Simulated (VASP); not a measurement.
La6N:

```
CELL_PARAMETERS angstrom
3.74279 0.00000 0.00000
-1.87140 3.24135 0.00000
0.00000 0.00000 18.49297
ATOMIC_POSITIONS crystal
La 0.33333 0.66667 0.41799
La 0.66667 0.33333 0.58201
La 0.33333 0.66667 0.07521
La 0.66667 0.33333 0.92479
La 0.00000 0.00000 0.73780
La 0.00000 0.00000 0.26220
N 0.00000 0.00000 0.00000
```

| Property | Result |
| --- | --- |
| Program | VASP 6.6.1 |
| Task | relaxation of cell and atoms |
| Functional | PBE |
| Potentials or basis | VASP PAW PBE potentials, release 64 (La, N) |
| Cutoff | 600 eV |
| k mesh | 12 × 12 × 2 |
| Occupations | gaussian, width 0.1 eV |
| Spin | no spin polarisation |

At the start: pressure 0.2 GPa; volume 32.05 Å³/atom.

Problem. Where does the relaxation end?

Solution. Over 7 steps the energy falls by 3.7 meV/atom and the volume is 32.31 Å³/atom (+0.8 %); space group P-3m1 (No. 164, to 0.1 Å) before and after.

Step by step:
```
step  energy change (eV)  largest force (eV/Å)  pressure (GPa)  volume (Å³)
   1              0.0000                0.1099            0.21       224.35
   2             -0.0198                0.0734           -0.08       225.67
   3             -0.0220                0.1545           -0.20       226.25
   4             -0.0246                0.0616            0.08       225.04
   5             -0.0246                0.0549            0.11       224.95
   6             -0.0253                0.0296            0.06       225.50
   7             -0.0256                0.0084            0.00       226.15
```

Final structure:
```xyz
7
Lattice="3.7143 0.0000 0.0000 -1.8571 3.2166 0.0000 0.0000 0.0000 18.9289" Properties=species:S:1:pos:R:3 pbc="T T T"
La    0.0000    2.1444    7.9143
La    1.8571    1.0722   11.0147
La    0.0000    2.1444    1.4139
La    1.8571    1.0722   17.5150
La   -1.8571    3.2166   13.9744
La    0.0000    0.0000    4.9545
N     0.0000    0.0000    0.0000
```

Run time: the PBE cell relaxation behind this (7 atoms in its input) needed 29 min (wall time) on one MPI rank of Intel Xeon 6975P-C (Granite Rapids). Launch command: `mpirun -np 1 vasp_std > vasp.out`. The host was shared with other jobs, which can slow a run.
